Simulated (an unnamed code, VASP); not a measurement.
**Two plane-wave programs on MoRu2**

```
CELL_PARAMETERS angstrom
0.00000 3.77058 3.77058
3.77058 0.00000 3.77058
3.77058 3.77058 0.00000
ATOMIC_POSITIONS crystal
Mo 0.25000 0.25000 0.25000
Mo 0.00000 0.00000 0.00000
Ru 0.62500 0.62500 0.62500
Ru 0.62500 0.62500 0.12500
Ru 0.62500 0.12500 0.62500
Ru 0.12500 0.62500 0.62500
```

Alike in both runs: task relaxation of cell and atoms; functional PBE; k mesh 4 × 4 × 4; occupations gaussian, width 0.1 eV; no spin polarisation.

```csv
,VASP,unnamed code
version,VASP 6.6.1,unnamed code
potentials or method,"VASP PAW PBE potentials, release 64 (Mo_sv, Ru_pv), cutoff 600 eV","scalar-relativistic, plane waves, PAW"
valence electrons in the cell,84,92
```

VASP gave:

| Item | Value |
| --- | --- |
| gap on the k mesh at the Fermi level, each at its own relaxed structure (eV) | none |
| relaxed volume (Å³/atom) | 15.02 |
| relaxed cell length with the largest relative difference (Å) | 5.032 |

Q: What did the unnamed code give for the same quantities?

A: gap on the k mesh at the Fermi level, each at its own relaxed structure (eV): none; relaxed volume (Å³/atom): 15.01; relaxed cell length with the largest relative difference (Å): 5.031.

A gap of «none» marks a metal or a gap that the smearing closes. VASP's potentials hold 84 valence electrons a cell and the unnamed code's 92, so a difference there can come from the potentials and not from the codes.

The k mesh is coarse, so the values compare programs but aren't converged. Noted on VASP's run: the volume moved by over 15 %.

How long it took:

|  | VASP | unnamed code |
| --- | --- | --- |
| wall time | not given | 15 s |
| run on | 1 core | 1 thread |
| processor | AMD EPYC 9R45 (Zen 5) | Intel Xeon Platinum 8259CL (Skylake/Cascade Lake) |
| launch command | `mpirun -np 1 vasp_std > vasp.out` | `dft run input.yaml --threads 1 --pin off --max-ram 2560MiB --backend cpu --events-out ev --progress --plain --runs-dir out` |

Each time is that of a single run on a shared host, so it is rough. The unnamed code's time covers its whole relaxation, of 5 steps. The unnamed code was a development build. These times show the scale of the cost.
